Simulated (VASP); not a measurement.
# AlCo (Pm-3m) in VASP: further runs

The runs below take AlCo through single point, with PBE.

Program: VASP 6.6.1. These are calculated values, not measurements. Logs are shortened: lines on timing, memory, paths and dates and some standing lists are left out, and cuts for length are marked.

## (1) The cell of the first run

The structure is cubic, space group Pm-3m (No. 221). The conventional cell has a = 2.852 Å, b = 2.852 Å, c = 2.852 Å, α = 90.00°, β = 90.00°, γ = 90.00°. Al (site symmetry m-3m) has 8 Co at 2.47 Å and 6 Al at 2.85 Å within 3.3 Å. Within 3.3 Å of Co (site symmetry m-3m) lie 8 Al at 2.47 Å and 6 Co at 2.85 Å.

## (2) Single point, PBE

The input, INCAR:

```
SYSTEM = AlCo
  PREC = Accurate
  ENCUT = 520
  EDIFF = 1E-7
  ISMEAR = 1
  SIGMA = 0.1
  LREAL = Auto
  LASPH = .TRUE.
  NELM = 100
  ALGO = Normal
  ISIF = 2
  LWAVE = .FALSE.
  LCHARG = .FALSE.
  GGA = PE
  NBANDS = 118
```

The input, KPOINTS:

```
Automatic mesh
0
G
  2 2 2
  0 0 0
```

The input, POSCAR:

```
AlCo
1.0
    0.0000000000      5.7030923043      5.7030923043
    5.7030923043      0.0000000000      5.7030923043
    5.7030923043      5.7030923043      0.0000000000
Al Co
16 16
Direct
    0.0000000000      0.0000000000      0.0000000000
    0.2500000000      0.2500000000      0.2500000000
    0.0000000000      0.0000000000      0.5000000000
    0.2500000000      0.2500000000      0.7500000000
    0.0000000000      0.5000000000      0.0000000000
    0.2500000000      0.7500000000      0.2500000000
    0.0000000000      0.5000000000      0.5000000000
    0.2500000000      0.7500000000      0.7500000000
    0.5000000000      0.0000000000      0.0000000000
    0.7500000000      0.2500000000      0.2500000000
    0.5000000000      0.0000000000      0.5000000000
    0.7500000000      0.2500000000      0.7500000000
    0.5000000000      0.5000000000      0.0000000000
    0.7500000000      0.7500000000      0.2500000000
    0.5000000000      0.5000000000      0.5000000000
    0.7500000000      0.7500000000      0.7500000000
    0.1250000000      0.1250000000      0.1250000000
    0.3750000000      0.3750000000      0.3750000000
    0.1250000000      0.1250000000      0.6250000000
    0.3750000000      0.3750000000      0.8750000000
    0.1250000000      0.6250000000      0.1250000000
    0.3750000000      0.8750000000      0.3750000000
    0.1250000000      0.6250000000      0.6250000000
    0.3750000000      0.8750000000      0.8750000000
    0.6250000000      0.1250000000      0.1250000000
    0.8750000000      0.3750000000      0.3750000000
    0.6250000000      0.1250000000      0.6250000000
    0.8750000000      0.3750000000      0.8750000000
    0.6250000000      0.6250000000      0.1250000000
    0.8750000000      0.8750000000      0.3750000000
    0.6250000000      0.6250000000      0.6250000000
    0.8750000000      0.8750000000      0.8750000000
```

Potentials or basis: VASP PAW PBE potentials, release 64 (Al, Co).

Launch:

```console
cat potpaw_PBE.64/Al/POTCAR potpaw_PBE.64/Co/POTCAR > POTCAR
mpirun -np 1 vasp_std > vasp.out
```

OUTCAR:

```text
SYSTEM = AlCo
   PREC = Accurate
   ENCUT = 520
   EDIFF = 1E-7
   ISMEAR = 1
   LREAL = Auto
   LASPH = .TRUE.
   NELM = 100
   ISIF = 2
   GGA = PE

 ion  position               nearest neighbor table
   1  0.000  0.000  0.000-  17 2.47  19 2.47  21 2.47  24 2.47  25 2.47  28 2.47  30 2.47  32 2.47
                             8 2.85  10 2.85  12 2.85  14 2.85   4 2.85   6 2.85
   2  0.250  0.250  0.250-  17 2.47  18 2.47  19 2.47  20 2.47  21 2.47  22 2.47  25 2.47  26 2.47
                             7 2.85   9 2.85  11 2.85  13 2.85   3 2.85   5 2.85
   3  0.000  0.000  0.500-  17 2.47  19 2.47  22 2.47  23 2.47  26 2.47  27 2.47  30 2.47  32 2.47
                             8 2.85  10 2.85  12 2.85  16 2.85   2 2.85   6 2.85
   4  0.250  0.250  0.750-  17 2.47  18 2.47  19 2.47  20 2.47  23 2.47  24 2.47  27 2.47  28 2.47
                             7 2.85   9 2.85  11 2.85  15 2.85   1 2.85   5 2.85
   5  0.000  0.500  0.000-  17 2.47  20 2.47  21 2.47  23 2.47  26 2.47  28 2.47  29 2.47  32 2.47
                             8 2.85  10 2.85  14 2.85  16 2.85   2 2.85   4 2.85
   6  0.250  0.750  0.250-  17 2.47  18 2.47  21 2.47  22 2.47  23 2.47  24 2.47  29 2.47  30 2.47
                             7 2.85   9 2.85  13 2.85  15 2.85   1 2.85   3 2.85
   7  0.000  0.500  0.500-  18 2.47  19 2.47  21 2.47  23 2.47  26 2.47  28 2.47  30 2.47  31 2.47
                             6 2.85  12 2.85  14 2.85  16 2.85   2 2.85   4 2.85
   8  0.250  0.750  0.750-  19 2.47  20 2.47  21 2.47  22 2.47  23 2.47  24 2.47  31 2.47  32 2.47
                             5 2.85  11 2.85  13 2.85  15 2.85   1 2.85   3 2.85
   9  0.500  0.000  0.000-  17 2.47  20 2.47  22 2.47  24 2.47  25 2.47  27 2.47  29 2.47  32 2.47
[... 33 lines left out ...]
  26  0.875  0.375  0.375-   2 2.47   3 2.47   5 2.47   7 2.47  10 2.47  12 2.47  14 2.47  15 2.47
                            17 2.85  19 2.85  21 2.85  27 2.85  29 2.85  31 2.85
  27  0.625  0.125  0.625-   3 2.47   4 2.47   9 2.47  10 2.47  11 2.47  12 2.47  15 2.47  16 2.47
                            18 2.85  20 2.85  24 2.85  26 2.85  30 2.85  32 2.85
  28  0.875  0.375  0.875-   1 2.47   4 2.47   5 2.47   7 2.47  10 2.47  12 2.47  13 2.47  16 2.47
                            17 2.85  19 2.85  23 2.85  25 2.85  29 2.85  31 2.85
  29  0.625  0.625  0.125-   5 2.47   6 2.47   9 2.47  10 2.47  13 2.47  14 2.47  15 2.47  16 2.47
                            18 2.85  22 2.85  24 2.85  26 2.85  28 2.85  32 2.85
  30  0.875  0.875  0.375-   1 2.47   3 2.47   6 2.47   7 2.47  10 2.47  11 2.47  14 2.47  16 2.47
                            17 2.85  21 2.85  23 2.85  25 2.85  27 2.85  31 2.85
  31  0.625  0.625  0.625-   7 2.47   8 2.47  11 2.47  12 2.47  13 2.47  14 2.47  15 2.47  16 2.47
                            20 2.85  22 2.85  24 2.85  26 2.85  28 2.85  30 2.85
  32  0.875  0.875  0.875-   1 2.47   3 2.47   5 2.47   8 2.47   9 2.47  12 2.47  14 2.47  16 2.47
                            19 2.85  21 2.85  23 2.85  25 2.85  27 2.85  29 2.85

  LATTYP: Found a face centered cubic cell.
 ALAT       =    11.4061846086

  Lattice vectors:

 A1 = (   0.0000000000,   5.7030923043,   5.7030923043)
 A2 = (   5.7030923043,   0.0000000000,   5.7030923043)
 A3 = (   5.7030923043,   5.7030923043,   0.0000000000)

Analysis of symmetry for initial positions (statically):
=====================================================================
 Subroutine PRICEL returns following result:

  LATTYP: Found a simple cubic cell.
 ALAT       =     2.8515461522

  Lattice vectors:

 A1 = (  -2.8515461522,   0.0000000000,   0.0000000000)
 A2 = (   0.0000000000,   0.0000000000,   2.8515461522)
 A3 = (   0.0000000000,   2.8515461522,   0.0000000000)

  16 primitive cells build up your supercell.

 Routine SETGRP: Setting up the symmetry group for a
 face centered cubic supercell.

 Subroutine GETGRP returns: Found 48 space group operations
 (whereof 48 operations were pure point group operations)
 out of a pool of 48 trial point group operations.

The static configuration has the point symmetry O_h .

Analysis of symmetry for dynamics (positions and initial velocities):
=====================================================================
 Subroutine PRICEL returns following result:

  LATTYP: Found a simple cubic cell.
 ALAT       =     2.8515461522

  Lattice vectors:

 A1 = (  -2.8515461522,   0.0000000000,   0.0000000000)
 A2 = (   0.0000000000,   0.0000000000,   2.8515461522)
 A3 = (   0.0000000000,   2.8515461522,   0.0000000000)

  16 primitive cells build up your supercell.

 Routine SETGRP: Setting up the symmetry group for a
 face centered cubic supercell.

 Subroutine GETGRP returns: Found 48 space group operations
 (whereof 48 operations were pure point group operations)
 out of a pool of 48 trial point group operations.

The dynamic configuration has the point symmetry O_h .

[... 30 lines left out ...]

Automatic generation of k-mesh.
 Grid dimensions read from file:
 generate k-points for:    2    2    2

 Generating k-lattice:

  Cartesian coordinates                     Fractional coordinates (reciprocal lattice)
    -0.043835868  0.043835868  0.043835868     0.500000000  0.000000000  0.000000000
     0.043835868 -0.043835868  0.043835868     0.000000000  0.500000000  0.000000000
     0.043835868  0.043835868 -0.043835868     0.000000000  0.000000000  0.500000000

  Length of vectors
     0.075925950  0.075925950  0.075925950

  Shift w.r.t. Gamma in fractional coordinates (k-lattice)
     0.000000000  0.000000000  0.000000000

 Subroutine IBZKPT returns following result:
 ===========================================

 Found      3 irreducible k-points:

 Following reciprocal coordinates:
            Coordinates               Weight
  0.000000  0.000000  0.000000      1.000000
  0.500000  0.000000  0.000000      4.000000
  0.500000  0.500000  0.000000      3.000000
   k-points           NKPTS =      3   k-points in BZ     NKDIM =      3   number of bands    NBANDS=    118
   number of dos      NEDOS =    301   number of ions     NIONS =     32
   total plane-waves  NPLWV = 216000
   dimension x,y,z NGX =    60 NGY =   60 NGZ =   60
   dimension x,y,z NGXF=   120 NGYF=  120 NGZF=  120
   ions per type =              16  16
   NGX,Y,Z   is equivalent  to a cutoff of  12.37, 12.37, 12.37 a.u.
   NGXF,Y,Z  is equivalent  to a cutoff of  24.73, 24.73, 24.73 a.u.
 SYSTEM =  AlCo
   PREC   = accura    normal or accurate (medium, high low for compatibility)
   ISTART =      0    job   : 0-new  1-cont  2-samecut
   ICHARG =      2    charge: 1-file 2-atom 10-const
   ISPIN  =      1    spin polarized calculation?
   LNONCOLLINEAR =      F non collinear calculations
   LSORBIT =      F    spin-orbit coupling
   LASPH  =      T    aspherical Exc in radial PAW
   ENCUT  =  520.0 eV  38.22 Ry    6.18 a.u.  15.00 15.00 15.00*2*pi/ulx,y,z
   NELM   =    100;   NELMIN=  2; NELMDL= -5     # of ELM steps
   EDIFF  = 0.1E-06   stopping-criterion for ELM
   LREAL  =      T    real-space projection
   EDIFFG = 0.1E-05   stopping-criterion for IOM
   NSW    =      0    number of steps for IOM
   IBRION =     -1    ionic relax: 0-MD 1-quasi-New 2-CG
   NFREE  =      0    steps in history (QN), initial steepest desc. (CG)
   ISIF   =      2    stress and relaxation
   ISYM   =      2    0-nonsym 1-usesym 2-fastsym
   POTIM  = 0.5000    time-step for ionic-motion
   TEBEG  =    0.0;   TEEND  =   0.0 temperature during run
   PSTRESS=    0.0 pullay stress
   NELECT =     192.0000    total number of electrons
   NUPDOWN=      -1.0000    fix difference up-down
   EMIN   =  10.00;   EMAX   =-10.00  energy-range for DOS
   EFERMI =   0.00;   METHOD = LEGACY
   ISMEAR =     1;   SIGMA  =   0.10  broadening in eV -4-tet -1-fermi 0-gaus
   EFERMI_NEDOS =   21; number of points for ismear=-14 and -15
   IALGO  =     38    algorithm
   IMIX   =      4    mixing-type and parameters
     AMIX     =   0.40;   BMIX     =  1.00
     AMIX_MAG =   1.60;   BMIX_MAG =  1.00
  volume/ion in A,a.u.               =      11.59        78.24
  Fermi-wavevector in a.u.,A,eV,Ry     =   1.314382  2.483821 23.505415  1.727599
  Thomas-Fermi vector in A             =   2.444639
   LORBIT       =      0    0 simple, 1 ext, 2 COOP (PROOUT), +10 PAW based schemes
   GGA     = PE    functional components
   LHFCALC =     F    Hartree Fock is set to
   AEXX    =    0.0000 exact exchange contribution
   IVDW    =     0    specifies the selected vdW correction
   LEPSILON=     F    determine dielectric tensor
   LRPA    =     F    only Hartree local field effects (RPA)
 non-spin polarized calculation
 Methfessel and Paxton  Order N= 1 SIGMA  =   0.10
  energy-cutoff  :      520.00
  volume of cell :      370.99
 maximum number of plane-waves:     10002
 NGX is ok and might be reduce to    60
   NGX = 29   NGY = 29   NGZ = 29

 number of electron     192.0000054 magnetization

 Free energy of the ion-electron system (eV)
  ---------------------------------------------------
  ext. energy  EPLUGINS =         0.00000000
  ---------------------------------------------------
  free energy    TOTEN  =      -191.43228512 eV

  energy without entropy =     -191.41096577  energy(sigma->0) =     -191.42517867

 E-fermi :  10.6772     XC(G=0): -12.2557

 val. band max:       10.3880978177   @ k =   0.0000   0.0000   0.0000
 cond. band min:      10.7003806150   @ k =   0.5000   0.5000   0.0000
 fundamental gap:      0.3122827973
 Fermi energy:        10.6771698518

 k-point     1 :       0.0000    0.0000    0.0000
  band No.  band energies     occupation
      1      -0.5116      2.00000
      2       2.7957      2.00000
      3       2.7957      2.00000
      4       2.7957      2.00000
      5       2.7957      2.00000
      6       2.7957      2.00000
[... 322 lines left out ...]
    107      12.0835     -0.00000
    108      12.0835     -0.00000
 [bands above 108 left out]

------------------------ aborting loop because EDIFF is reached ----------------------------------------

  FORCE on cell =-STRESS in cart. coord.  units (eV):
  Direction    XX          YY          ZZ          XY          YZ          ZX
  --------------------------------------------------------------------------------------
  -------------------------------------------------------------------------------------
  Total        0.8834117      0.8834117      0.8834117      0.0000000     -0.0000000     -0.0000000
  in kB        3.8151580      3.8151580      3.8151580      0.0000000     -0.0000000     -0.0000000
  external PRESSURE =       3.8151580 kB  Pullay stress =       0.0000000 kB

 VOLUME and BASIS-vectors are now :
 -----------------------------------------------------------------------------
  energy-cutoff  :      520.00
  volume of cell :      370.99
      direct lattice vectors                 reciprocal lattice vectors
     0.000000000  5.703092304  5.703092304    -0.087671735  0.087671735  0.087671735
     5.703092304  0.000000000  5.703092304     0.087671735 -0.087671735  0.087671735
     5.703092304  5.703092304  0.000000000     0.087671735  0.087671735 -0.087671735

 POSITION                                       TOTAL-FORCE (eV/Angst)
 -----------------------------------------------------------------------------------
      0.00000      0.00000      0.00000         0.000000      0.000000      0.000000
      2.85155      2.85155      2.85155        -0.000000      0.000000      0.000000
      2.85155      2.85155      0.00000        -0.000000      0.000000     -0.000000
      5.70309      5.70309      2.85155         0.000000     -0.000000      0.000000
      2.85155      0.00000      2.85155        -0.000000     -0.000000      0.000000
      5.70309      2.85155      5.70309        -0.000000      0.000000      0.000000
[... 24 lines left out ...]
      7.12887      7.12887      7.12887        -0.000000     -0.000000     -0.000000
      9.98041      9.98041      9.98041        -0.000000      0.000000     -0.000000
 -----------------------------------------------------------------------------------
    total drift:                                0.000000      0.000000      0.000000

  FREE ENERGIE OF THE ION-ELECTRON SYSTEM (eV)
  ---------------------------------------------------
  free  energy   TOTEN  =      -191.4322851211 eV

  energy  without entropy=     -191.4109657667  energy(sigma->0) =     -191.42517867
```

It took 2.7 min on 1 thread of Intel Xeon 6975P-C (Granite Rapids), shared host; peak memory 0.52 GiB.

What came out:

```yaml
Free_energy: -191.4323 eV
Pressure: 0.4 GPa
Band_gap_on_the_k_mesh: zero (bands 96 and 97 overlap by 0.31 eV)
```

Caveat: the k points lie up to 0.48 Å⁻¹ apart; the run has no spin polarisation. Spin polarisation is off, so any magnetic state and its effect on volume and gap are missing.

## (3) Single point, PBE

The input, INCAR:

```
SYSTEM = AlCo
ALGO = Normal
EDIFF = 1E-6
ENCUT = 520
GGA = PE
ISIF = 2
ISMEAR = 1
LASPH = .TRUE.
LCHARG = .FALSE.
LREAL = Auto
LWAVE = .FALSE.
NBANDS = 118
NELM = 60
PREC = Accurate
SIGMA = 0.1
```

The input, KPOINTS:

```
k-points
0
G
  4 4 4
  0 0 0
```

POSCAR is that of step 2.

Potentials or basis: VASP PAW PBE potentials, release 64 (Al, Co).

Launch:

```console
cat potpaw_PBE.64/Al/POTCAR potpaw_PBE.64/Co/POTCAR > POTCAR
mpirun -np 1 vasp_std > vasp.out
```

Wall time 5.5 min (1 thread of Intel Xeon 6975P-C (Granite Rapids), shared host); peak memory 0.61 GiB.

It converged, with:

* Free energy: -191.7609 eV
* Pressure: 0.0 GPa
* Band gap on the k mesh: zero (bands 96 and 97 overlap by 0.32 eV)

Levels at points of the mesh, in eV from the Fermi level:
| k point | band 94 | band 95 | band 96 | band 97 | band 98 | band 99 |
| --- | --- | --- | --- | --- | --- | --- |
| (0.00, 0.00, 0.00) | -0.25 | -0.25 | -0.25 | -0.21 | -0.21 | 0.17 |
| (0.50, 0.00, 0.00) | -0.94 | -0.70 | -0.70 | 0.53 | 0.53 | 0.53 |
| (0.50, 0.50, 0.00) | -0.23 | 0.10 | 0.10 | 0.10 | 0.10 | 0.17 |

Caveat: the run has no spin polarisation. Spin polarisation is off, so any magnetic state and its effect on volume and gap are missing.
